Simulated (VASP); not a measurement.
# TePb2S (P4/mmm) in VASP: single point with LDA

Aim: the single point of TePb2S with LDA.

Everything below comes from runs of VASP 6.6.1. Logs are shortened: lines on timing, memory, paths and dates and some standing lists are left out, and cuts for length are marked.

## (1) The cell of the first run

It takes space group P4/mmm (No. 123, tetragonal). Conventional cell: a = 4.474 Å, b = 4.474 Å, c = 6.351 Å, α = 90.00°, β = 90.00°, γ = 90.00°. Te (site symmetry 4/mmm) has 6 Pb at 3.16 to 3.18 Å within 4.2 Å. Pb (site symmetry 4/mmm) has 4 Te at 3.16 Å and 2 S at 3.18 Å within 4.2 Å. Within 4.2 Å of Pb (site symmetry 4/mmm) lie 4 S at 3.16 Å and 2 Te at 3.18 Å. S (site symmetry 4/mmm) has 6 Pb at 3.16 to 3.18 Å within 4.2 Å.

## (2) Single point, LDA

INCAR reads:

```
SYSTEM = TePb2S
PREC = Accurate
ENCUT = 500
EDIFF = 1E-6
ISMEAR = 0
SIGMA = 0.01
LREAL = .False.
LASPH = .True.
NELM = 120
ALGO = Normal
ISIF = 2
LWAVE = .False.
LCHARG = .False.
GGA = CA
NBANDS = 28
GGA_COMPAT = .False.
```

KPOINTS reads:

```
Automatic mesh
0
Gamma
  4 4 3
  0 0 0
```

POSCAR reads:

```
TePb2S
1.0
    4.4744940000      0.0000000000      0.0000000000
    0.0000000000      4.4744940000      0.0000000000
    0.0000000000      0.0000000000      6.3508530000
Te Pb S
1 2 1
Direct
    0.5000000000      0.5000000000      0.0000000000
    0.0000000000      0.0000000000      0.0000000000
    0.5000000000      0.5000000000      0.5000000000
    0.0000000000      0.0000000000      0.5000000000
```

Potentials or basis: VASP PAW LDA potentials, release 64 (Te, Pb_d, S).

The run is started by

```sh
$ cat potpaw_LDA.64/Te/POTCAR potpaw_LDA.64/Pb_d/POTCAR potpaw_LDA.64/S/POTCAR > POTCAR
$ mpirun -np 1 vasp_std > vasp.out
```

OUTCAR:

```text
SYSTEM = TePb2S
   PREC = Accurate
   ENCUT = 500
   EDIFF = 1E-6
   ISMEAR = 0
   LREAL = .False.
   LASPH = .True.
   NELM = 120
   ISIF = 2
   GGA = CA

 ion  position               nearest neighbor table
   1  0.500  0.500  0.000-   2 3.16   2 3.16   2 3.16   2 3.16   3 3.18   3 3.18
   2  0.000  0.000  0.000-   1 3.16   1 3.16   1 3.16   1 3.16   4 3.18   4 3.18
   3  0.500  0.500  0.500-   4 3.16   4 3.16   4 3.16   4 3.16   1 3.18   1 3.18
   4  0.000  0.000  0.500-   3 3.16   3 3.16   3 3.16   3 3.16   2 3.18   2 3.18

  LATTYP: Found a simple tetragonal cell.
 ALAT       =     4.4744940000
 C/A-ratio  =     1.4193455171

  Lattice vectors:

 A1 = (   4.4744940000,   0.0000000000,   0.0000000000)
 A2 = (   0.0000000000,   4.4744940000,   0.0000000000)
 A3 = (   0.0000000000,   0.0000000000,   6.3508530000)

Analysis of symmetry for initial positions (statically):
=====================================================================
 Subroutine PRICEL returns:
 Original cell was already a primitive cell.

 Routine SETGRP: Setting up the symmetry group for a
 simple tetragonal supercell.

 Subroutine GETGRP returns: Found 16 space group operations
 (whereof 16 operations were pure point group operations)
 out of a pool of 16 trial point group operations.

The static configuration has the point symmetry D_4h.

Analysis of symmetry for dynamics (positions and initial velocities):
=====================================================================
 Subroutine PRICEL returns:
 Original cell was already a primitive cell.

 Routine SETGRP: Setting up the symmetry group for a
 simple tetragonal supercell.

 Subroutine GETGRP returns: Found 16 space group operations
 (whereof 16 operations were pure point group operations)
 out of a pool of 16 trial point group operations.

The dynamic configuration has the point symmetry D_4h.

 Subroutine INISYM returns: Found 16 space group operations
 (whereof 16 operations are pure point group operations),
 and found     1 'primitive' translations

----------------------------------------------------------------------------------------

                                     Primitive cell

  volume of cell :     127.1510

  direct lattice vectors                    reciprocal lattice vectors
     4.474494000  0.000000000  0.000000000     0.223488958  0.000000000  0.000000000
     0.000000000  4.474494000  0.000000000     0.000000000  0.223488958  0.000000000
     0.000000000  0.000000000  6.350853000     0.000000000  0.000000000  0.157459163

  length of vectors
     4.474494000  4.474494000  6.350853000     0.223488958  0.223488958  0.157459163

[... 74 lines left out ...]
   NSW    =      0    number of steps for IOM
   IBRION =     -1    ionic relax: 0-MD 1-quasi-New 2-CG
   NFREE  =      0    steps in history (QN), initial steepest desc. (CG)
   ISIF   =      2    stress and relaxation
   ISYM   =      2    0-nonsym 1-usesym 2-fastsym
   POTIM  = 0.5000    time-step for ionic-motion
   TEBEG  =    0.0;   TEEND  =   0.0 temperature during run
   PSTRESS=    0.0 pullay stress
   NELECT =      40.0000    total number of electrons
   NUPDOWN=      -1.0000    fix difference up-down
   EMIN   =  10.00;   EMAX   =-10.00  energy-range for DOS
   EFERMI =   0.00;   METHOD = LEGACY
   ISMEAR =     0;   SIGMA  =   0.01  broadening in eV -4-tet -1-fermi 0-gaus
   EFERMI_NEDOS =   21; number of points for ismear=-14 and -15
   IALGO  =     38    algorithm
   IMIX   =      4    mixing-type and parameters
     AMIX     =   0.40;   BMIX     =  1.00
     AMIX_MAG =   1.60;   BMIX_MAG =  1.00
  volume/ion in A,a.u.               =      31.79       214.51
  Fermi-wavevector in a.u.,A,eV,Ry     =   1.113409  2.104039 16.866875  1.239680
  Thomas-Fermi vector in A             =   2.249994
   LORBIT       =      0    0 simple, 1 ext, 2 COOP (PROOUT), +10 PAW based schemes
   GGA     = CA    functional components
   LHFCALC =     F    Hartree Fock is set to
   AEXX    =    0.0000 exact exchange contribution
   IVDW    =     0    specifies the selected vdW correction
   LEPSILON=     F    determine dielectric tensor
   LRPA    =     F    only Hartree local field effects (RPA)
 non-spin polarized calculation
 Gauss-broadening in eV      SIGMA  =   0.01
  energy-cutoff  :      500.00
  volume of cell :      127.15
 maximum number of plane-waves:      3251
 NGX is ok and might be reduce to    36

 number of electron      40.0000001 magnetization

 Free energy of the ion-electron system (eV)
  ---------------------------------------------------
  ext. energy  EPLUGINS =         0.00000000
  ---------------------------------------------------
  free energy    TOTEN  =       -18.30817806 eV

  energy without entropy =      -18.30817806  energy(sigma->0) =      -18.30817806

 E-fermi :   4.6515     XC(G=0):  -9.5023

 val. band max:        4.6060369910   @ k =   0.5000   0.0000   0.3333
 cond. band min:       5.3628197050   @ k =   0.5000   0.0000   0.3333
 fundamental gap:      0.7567827140
 Fermi energy:         4.6515440550

 k-point     1 :       0.0000    0.0000    0.0000
  band No.  band energies     occupation
      1     -12.0019      2.00000
      2     -11.9665      2.00000
      3     -11.9612      2.00000
      4     -11.9331      2.00000
      5     -11.9331      2.00000
      6     -11.9300      2.00000
[... 361 lines left out ...]
     27      11.2210      0.00000
     28      11.2210      0.00000

------------------------ aborting loop because EDIFF is reached ----------------------------------------

  FORCE on cell =-STRESS in cart. coord.  units (eV):
  Direction    XX          YY          ZZ          XY          YZ          ZX
  --------------------------------------------------------------------------------------
  -------------------------------------------------------------------------------------
  Total       -2.7393332     -2.7393332     -4.2652908      0.0000000     -0.0000000     -0.0000000
  in kB      -34.5171974    -34.5171974    -53.7451539      0.0000000     -0.0000000     -0.0000000
  external PRESSURE =     -40.9265162 kB  Pullay stress =       0.0000000 kB

 VOLUME and BASIS-vectors are now :
 -----------------------------------------------------------------------------
  energy-cutoff  :      500.00
  volume of cell :      127.15
      direct lattice vectors                 reciprocal lattice vectors
     4.474494000  0.000000000  0.000000000     0.223488958  0.000000000  0.000000000
     0.000000000  4.474494000  0.000000000     0.000000000  0.223488958  0.000000000
     0.000000000  0.000000000  6.350853000     0.000000000  0.000000000  0.157459163

 POSITION                                       TOTAL-FORCE (eV/Angst)
 -----------------------------------------------------------------------------------
      2.23725      2.23725      0.00000         0.000000      0.000000      0.000000
      0.00000      0.00000      0.00000         0.000000      0.000000      0.000000
      2.23725      2.23725      3.17543         0.000000      0.000000      0.000000
      0.00000      0.00000      3.17543         0.000000      0.000000      0.000000
 -----------------------------------------------------------------------------------
    total drift:                                0.000000      0.000000      0.000000

  FREE ENERGIE OF THE ION-ELECTRON SYSTEM (eV)
  ---------------------------------------------------
  free  energy   TOTEN  =       -18.3081780605 eV

  energy  without entropy=      -18.3081780605  energy(sigma->0) =      -18.30817806
```

stdout:

```text
POSCAR found type information on POSCAR TePbS
 POSCAR found :  3 types and       4 ions
 scaLAPACK will be used
 LDA part: xc-table for (Slater(with rela. corr.)+CA(PZ))
 , standard interpolation
 POSCAR, INCAR and KPOINTS ok, starting setup
 FFT: planning ... GRIDC
 FFT: planning ... GRID_SOFT
 FFT: planning ... GRID
 WAVECAR not read
 entering main loop
```

Wall time 38 s (1 thread of Intel Xeon 8481C, shared host); peak memory 0.22 GiB.

What came out:

- Free energy: -18.3082 eV
- Pressure: -4.1 GPa
- Band gap on the k mesh: 0.76 eV

Caveat: the cell stands under tension; spin-orbit coupling is left out, which moves the levels of the heavy elements.
